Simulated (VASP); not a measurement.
# I (Pm-3m) in VASP: notebook

Runs on I. Level: LDA. Tasks: single point.

Everything below comes from runs of VASP 6.6.1. Logs are shortened: lines on timing, memory, paths and dates and some standing lists are left out, and cuts for length are marked.

**1. The cell of the first run**

The structure is cubic, space group Pm-3m (No. 221). Conventional cell: a = 2.654 Å, b = 2.654 Å, c = 2.654 Å, α = 90.00°, β = 90.00°, γ = 90.00°. Within 3.5 Å of I (site symmetry m-3m) lie 6 I at 2.65 Å.

**2. Single point, LDA (18.69 Å³/atom)**

INCAR

```
ALGO = Normal ; EDIFF = 1E-6
ENCUT = 500 ; GGA_COMPAT = F
ISIF = 2 ; ISMEAR = -1
LASPH = T ; LCHARG = F
LREAL = F ; LWAVE = F
NBANDS = 10 ; NELM = 120
PREC = Accurate ; SIGMA = 0.05
```

KPOINTS

```
k-points
0
Gamma
  13 13 13
```

POSCAR

```
I
1.0
    2.6537381047      0.0000000000      0.0000000000
    0.0000000000      2.6537381047      0.0000000000
    0.0000000000      0.0000000000      2.6537381047
I
1
Direct
    0.0000000000      0.0000000000      0.0000000000
```

Potentials or basis: VASP PAW LDA potentials, release 64 (I).

Command:

```console
$ cat potpaw_LDA.64/I/POTCAR > POTCAR
$ mpirun -np 1 vasp_std > vasp.out
```

OUTCAR:

```text
EDIFF = 1E-6
   ENCUT = 500
   ISIF = 2
   ISMEAR = -1
   LASPH = T
   LREAL = F
   NELM = 120
   PREC = Accurate

 ion  position               nearest neighbor table
   1  0.000  0.000  0.000-

  LATTYP: Found a simple cubic cell.
 ALAT       =     2.6537381047

  Lattice vectors:

 A1 = (   2.6537381047,   0.0000000000,   0.0000000000)
 A2 = (   0.0000000000,   2.6537381047,   0.0000000000)
 A3 = (   0.0000000000,   0.0000000000,   2.6537381047)

Analysis of symmetry for initial positions (statically):
=====================================================================
 Subroutine PRICEL returns:
 Original cell was already a primitive cell.

 Routine SETGRP: Setting up the symmetry group for a
 simple cubic supercell.

 Subroutine GETGRP returns: Found 48 space group operations
 (whereof 48 operations were pure point group operations)
 out of a pool of 48 trial point group operations.

The static configuration has the point symmetry O_h .

Analysis of symmetry for dynamics (positions and initial velocities):
=====================================================================
 Subroutine PRICEL returns:
 Original cell was already a primitive cell.

 Routine SETGRP: Setting up the symmetry group for a
 simple cubic supercell.

 Subroutine GETGRP returns: Found 48 space group operations
 (whereof 48 operations were pure point group operations)
 out of a pool of 48 trial point group operations.

The dynamic configuration has the point symmetry O_h .

 Subroutine INISYM returns: Found 48 space group operations
 (whereof 48 operations are pure point group operations),
 and found     1 'primitive' translations

----------------------------------------------------------------------------------------

                                     Primitive cell

  volume of cell :      18.6885

  direct lattice vectors                    reciprocal lattice vectors
     2.653738105  0.000000000  0.000000000     0.376826936  0.000000000  0.000000000
     0.000000000  2.653738105  0.000000000     0.000000000  0.376826936  0.000000000
     0.000000000  0.000000000  2.653738105     0.000000000  0.000000000  0.376826936

  length of vectors
     2.653738105  2.653738105  2.653738105     0.376826936  0.376826936  0.376826936

  position of ions in fractional coordinates (direct lattice)
     0.000000000  0.000000000  0.000000000

  ion indices of the primitive-cell ions
   primitive index   ion index
                 1           1

[... 77 lines left out ...]
   ISIF   =      2    stress and relaxation
   ISYM   =      2    0-nonsym 1-usesym 2-fastsym
   POTIM  = 0.5000    time-step for ionic-motion
   TEBEG  =    0.0;   TEEND  =   0.0 temperature during run
   PSTRESS=    0.0 pullay stress
   NELECT =       7.0000    total number of electrons
   NUPDOWN=      -1.0000    fix difference up-down
   EMIN   =  10.00;   EMAX   =-10.00  energy-range for DOS
   EFERMI =   0.00;   METHOD = LEGACY
   ISMEAR =    -1;   SIGMA  =   0.05  broadening in eV -4-tet -1-fermi 0-gaus
   EFERMI_NEDOS =   21; number of points for ismear=-14 and -15
   IALGO  =     38    algorithm
   IMIX   =      4    mixing-type and parameters
     AMIX     =   0.40;   BMIX     =  1.00
     AMIX_MAG =   1.60;   BMIX_MAG =  1.00
  volume/ion in A,a.u.               =      18.69       126.12
  Fermi-wavevector in a.u.,A,eV,Ry     =   1.180093  2.230052 18.947728  1.392619
  Thomas-Fermi vector in A             =   2.316391
   LORBIT       =      0    0 simple, 1 ext, 2 COOP (PROOUT), +10 PAW based schemes
   GGA     = CA    functional components
   LHFCALC =     F    Hartree Fock is set to
   AEXX    =    0.0000 exact exchange contribution
   IVDW    =     0    specifies the selected vdW correction
   LEPSILON=     F    determine dielectric tensor
   LRPA    =     F    only Hartree local field effects (RPA)
 non-spin polarized calculation
  energy-cutoff  :      500.00
  volume of cell :       18.69
 maximum number of plane-waves:       488
 NGX is ok and might be reduce to    20

 number of electron       7.0000001 magnetization

 Free energy of the ion-electron system (eV)
  ---------------------------------------------------
  ext. energy  EPLUGINS =         0.00000000
  ---------------------------------------------------
  free energy    TOTEN  =         1.78573219 eV

  energy without entropy =        1.79218104  energy(sigma->0) =        1.78895662

 E-fermi :  16.3282     XC(G=0): -12.1360

 val. band max:       16.3250920033   @ k =   0.3846   0.3846   0.0000
 cond. band min:      16.3506362657   @ k =   0.4615   0.3846   0.2308
 fundamental gap:      0.0255442624
 Fermi energy:        16.3282015079

 k-point     1 :       0.0000    0.0000    0.0000
  band No.  band energies     occupation
      1      -5.2305      2.00000
      2      15.9141      1.99949
      3      15.9141      1.99949
      4      15.9141      1.99949
      5      20.4872      0.00000
      6      20.4872      0.00000
      7      23.9732      0.00000
      8      35.2121      0.00000
      9      35.2121      0.00000
     10      35.2121      0.00000
[... 287 lines left out ...]
 k-point    24 :       0.3846    0.3077    0.0000
  band No.  band energies     occupation
      1      -0.6001      2.00000
      2       6.6741      2.00000
      3       9.5333      2.00000
      4      17.8923      0.00000
      5      20.1494      0.00000
      6      25.3008      0.00000
      7      28.7337      0.00000
      8      29.3287      0.00000
      9      31.4352      0.00000
     10      32.2456      0.00000

 [... further k-points ...]

------------------------ aborting loop because EDIFF is reached ----------------------------------------

  FORCE on cell =-STRESS in cart. coord.  units (eV):
  Direction    XX          YY          ZZ          XY          YZ          ZX
  --------------------------------------------------------------------------------------
  -------------------------------------------------------------------------------------
  Total       12.3727336     12.3727336     12.3727336     -0.0000000     -0.0000000      0.0000000
  in kB     1060.7231907   1060.7231907   1060.7231907     -0.0000000     -0.0000000      0.0000000
  external PRESSURE =    1060.7231907 kB  Pullay stress =       0.0000000 kB

 VOLUME and BASIS-vectors are now :
 -----------------------------------------------------------------------------
  energy-cutoff  :      500.00
  volume of cell :       18.69
      direct lattice vectors                 reciprocal lattice vectors
     2.653738105  0.000000000  0.000000000     0.376826936  0.000000000  0.000000000
     0.000000000  2.653738105  0.000000000     0.000000000  0.376826936  0.000000000
     0.000000000  0.000000000  2.653738105     0.000000000  0.000000000  0.376826936

 POSITION                                       TOTAL-FORCE (eV/Angst)
 -----------------------------------------------------------------------------------
      0.00000      0.00000      0.00000         0.000000      0.000000      0.000000
 -----------------------------------------------------------------------------------
    total drift:                               -0.000000     -0.000000      0.000000

  FREE ENERGIE OF THE ION-ELECTRON SYSTEM (eV)
  ---------------------------------------------------
  free  energy   TOTEN  =         1.7857321941 eV

  energy  without entropy=        1.7921810419  energy(sigma->0) =        1.78895662
```

OSZICAR:

```text
N       E                     dE             d eps       ncg     rms          rms(c)
DAV:   1     0.208719278601E+02    0.20872E+02   -0.28764E+03  1688   0.516E+02
DAV:   2     0.226576851417E+01   -0.18606E+02   -0.17910E+02  2318   0.922E+01
DAV:   3     0.175317480898E+01   -0.51259E+00   -0.50796E+00  2144   0.141E+01
DAV:   4     0.175039687267E+01   -0.27779E-02   -0.27773E-02  2244   0.124E+00
DAV:   5     0.175037953795E+01   -0.17335E-04   -0.17333E-04  2088   0.808E-02    0.284E+01
DAV:   6     0.177593530860E+01    0.25556E-01   -0.12281E-02  1958   0.519E-01    0.169E+01
DAV:   7     0.178524583282E+01    0.93105E-02   -0.16106E-02  2008   0.601E-01    0.359E-01
DAV:   8     0.178573307345E+01    0.48724E-03   -0.15739E-03  1894   0.208E-01    0.106E-01
DAV:   9     0.178573208355E+01   -0.98990E-06   -0.17950E-05  2170   0.310E-02    0.354E-02
DAV:  10     0.178573219409E+01    0.11053E-06   -0.86510E-07  1656   0.484E-03
   1 F= 0.17857322E+01 E0= 0.17889566E+01  d E =-.644885E-02
```

stdout:

```text
POSCAR found type information on POSCAR I
 POSCAR found :  1 types and       1 ions
 scaLAPACK will be used
 LDA part: xc-table for (Slater(with rela. corr.)+CA(PZ))
 , standard interpolation
 POSCAR, INCAR and KPOINTS ok, starting setup
 FFT: planning ... GRIDC
 FFT: planning ... GRID_SOFT
 FFT: planning ... GRID
 WAVECAR not read
 entering main loop
```

Wall time 8.4 s (1 thread of Intel Xeon (Emerald Rapids), shared host); peak memory 0.13 GiB.

What came out:

```yaml
Free_energy: 1.7857 eV
Pressure: 106.1 GPa
Band_gap_on_the_k_mesh: zero (an odd number of electrons rules out a gap without spin polarisation)
```

Caveat: the cell stands under pressure; spin-orbit coupling is left out, which moves the levels of the heavy elements; an odd number of electrons without spin polarisation forces a metal; a magnetic or distorted state may lie lower.

**3. Single point, LDA (16.07 Å³/atom)**

This run uses another cell than the first one, of 16.07 Å³/atom.

INCAR

```
PREC = Accurate ; ENCUT = 500
EDIFF = 1E-6 ; ISMEAR = -1
SIGMA = 0.05 ; LREAL = False
LASPH = True ; NELM = 120
ALGO = Normal ; ISIF = 2
LWAVE = False ; LCHARG = True
LELF = True ; LVHAR = True
NBANDS = 10 ; GGA_COMPAT = False
```

KPOINTS

```
regular mesh
0
Gamma
  13 13 13
```

POSCAR

```
I
1.0
    2.5236214544      0.0000000000      0.0000000000
    0.0000000000      2.5236214544      0.0000000000
    0.0000000000      0.0000000000      2.5236214544
I
1
Direct
    0.0000000000      0.0000000000      0.0000000000
```

Potentials or basis: VASP PAW LDA potentials, release 64 (I).

Command:

```console
$ cat potpaw_LDA.64/I/POTCAR > POTCAR
$ mpirun -np 1 vasp_std > vasp.out
```

OUTCAR:

```text
PREC = Accurate
   ENCUT = 500
   EDIFF = 1E-6
   ISMEAR = -1
   LREAL = False
   LASPH = True
   NELM = 120
   ISIF = 2

 ion  position               nearest neighbor table
   1  0.000  0.000  0.000-

  LATTYP: Found a simple cubic cell.
 ALAT       =     2.5236214544

  Lattice vectors:

 A1 = (   2.5236214544,   0.0000000000,   0.0000000000)
 A2 = (   0.0000000000,   2.5236214544,   0.0000000000)
 A3 = (   0.0000000000,   0.0000000000,   2.5236214544)

Analysis of symmetry for initial positions (statically):
=====================================================================
 Subroutine PRICEL returns:
 Original cell was already a primitive cell.

 Routine SETGRP: Setting up the symmetry group for a
 simple cubic supercell.

 Subroutine GETGRP returns: Found 48 space group operations
 (whereof 48 operations were pure point group operations)
 out of a pool of 48 trial point group operations.

The static configuration has the point symmetry O_h .

Analysis of symmetry for dynamics (positions and initial velocities):
=====================================================================
 Subroutine PRICEL returns:
 Original cell was already a primitive cell.

 Routine SETGRP: Setting up the symmetry group for a
 simple cubic supercell.

 Subroutine GETGRP returns: Found 48 space group operations
 (whereof 48 operations were pure point group operations)
 out of a pool of 48 trial point group operations.

The dynamic configuration has the point symmetry O_h .

 Subroutine INISYM returns: Found 48 space group operations
 (whereof 48 operations are pure point group operations),
 and found     1 'primitive' translations

----------------------------------------------------------------------------------------

                                     Primitive cell

  volume of cell :      16.0721

[... 107 lines left out ...]
  volume/ion in A,a.u.               =      16.07       108.46
  Fermi-wavevector in a.u.,A,eV,Ry     =   1.240938  2.345032 20.951969  1.539926
  Thomas-Fermi vector in A             =   2.375357
   LORBIT       =      0    0 simple, 1 ext, 2 COOP (PROOUT), +10 PAW based schemes
   GGA     = CA    functional components
   LHFCALC =     F    Hartree Fock is set to
   AEXX    =    0.0000 exact exchange contribution
   IVDW    =     0    specifies the selected vdW correction
   LEPSILON=     F    determine dielectric tensor
   LRPA    =     F    only Hartree local field effects (RPA)
 non-spin polarized calculation
  energy-cutoff  :      500.00
  volume of cell :       16.07
 maximum number of plane-waves:       437
   NGX =  9   NGY =  9   NGZ =  9

 number of electron       7.0000001 magnetization

 Free energy of the ion-electron system (eV)
  ---------------------------------------------------
  ext. energy  EPLUGINS =         0.00000000
  ---------------------------------------------------
  free energy    TOTEN  =         4.00646443 eV

  energy without entropy =        4.01356209  energy(sigma->0) =        4.01001326

 E-fermi :  19.6168     XC(G=0): -12.9023

 val. band max:       19.6027496309   @ k =   0.2308   0.1538   0.0769
 cond. band min:      19.6259105366   @ k =   0.4615   0.3077   0.0769
 fundamental gap:      0.0231609058
 Fermi energy:        19.6168466587

 k-point     1 :       0.0000    0.0000    0.0000
  band No.  band energies     occupation
      1      -4.0145      2.00000
      2      19.4020      1.97312
      3      19.4020      1.97312
      4      19.4020      1.97312
      5      23.6906      0.00000
      6      23.6906      0.00000
      7      28.3864      0.00000
      8      38.7985      0.00000
      9      38.7985      0.00000
     10      38.7985      0.00000
[... 287 lines left out ...]
 k-point    24 :       0.3846    0.3077    0.0000
  band No.  band energies     occupation
      1       1.4741      2.00000
      2       8.7805      2.00000
      3      12.3250      2.00000
      4      20.6446      0.00000
      5      24.7532      0.00000
      6      28.7590      0.00000
      7      32.0623      0.00000
      8      33.3716      0.00000
      9      35.8079      0.00000
     10      36.9373      0.00000

 [... further k-points ...]

------------------------ aborting loop because EDIFF is reached ----------------------------------------

  FORCE on cell =-STRESS in cart. coord.  units (eV):
  Direction    XX          YY          ZZ          XY          YZ          ZX
  --------------------------------------------------------------------------------------
  -------------------------------------------------------------------------------------
  Total       17.3466732     17.3466732     17.3466732     -0.0000000      0.0000000     -0.0000000
  in kB     1729.2355162   1729.2355162   1729.2355162     -0.0000000      0.0000000     -0.0000000
  external PRESSURE =    1729.2355162 kB  Pullay stress =       0.0000000 kB

 VOLUME and BASIS-vectors are now :
 -----------------------------------------------------------------------------
  energy-cutoff  :      500.00
  volume of cell :       16.07
      direct lattice vectors                 reciprocal lattice vectors
     2.523621454  0.000000000  0.000000000     0.396255943  0.000000000  0.000000000
     0.000000000  2.523621454  0.000000000     0.000000000  0.396255943  0.000000000
     0.000000000  0.000000000  2.523621454     0.000000000  0.000000000  0.396255943

 POSITION                                       TOTAL-FORCE (eV/Angst)
 -----------------------------------------------------------------------------------
      0.00000      0.00000      0.00000         0.000000      0.000000      0.000000
 -----------------------------------------------------------------------------------
    total drift:                               -0.000000      0.000000      0.000000

  FREE ENERGIE OF THE ION-ELECTRON SYSTEM (eV)
  ---------------------------------------------------
  free  energy   TOTEN  =         4.0064644289 eV

  energy  without entropy=        4.0135620946  energy(sigma->0) =        4.01001326
```

Wall time 12 s (1 thread of Intel Xeon 8481C, shared host); peak memory 0.12 GiB.

What came out:

* Free energy: 4.0065 eV
* Pressure: 172.9 GPa
* Band gap on the k mesh: zero (an odd number of electrons rules out a gap without spin polarisation)

Levels at points of the mesh, in eV from the Fermi level:
```tsv
k point	band 1	band 2	band 3	band 4	band 5	band 6	band 7	band 8
(0.00, 0.00, 0.00)	-23.63	-0.21	-0.21	-0.21	4.07	4.07	8.77	19.18
```

Caveat: the cell stands under pressure; spin-orbit coupling is left out, which moves the levels of the heavy elements; an odd number of electrons without spin polarisation forces a metal; a magnetic or distorted state may lie lower.

The gap in the log of VASP goes by the Fermi energy; the results here count the filled bands.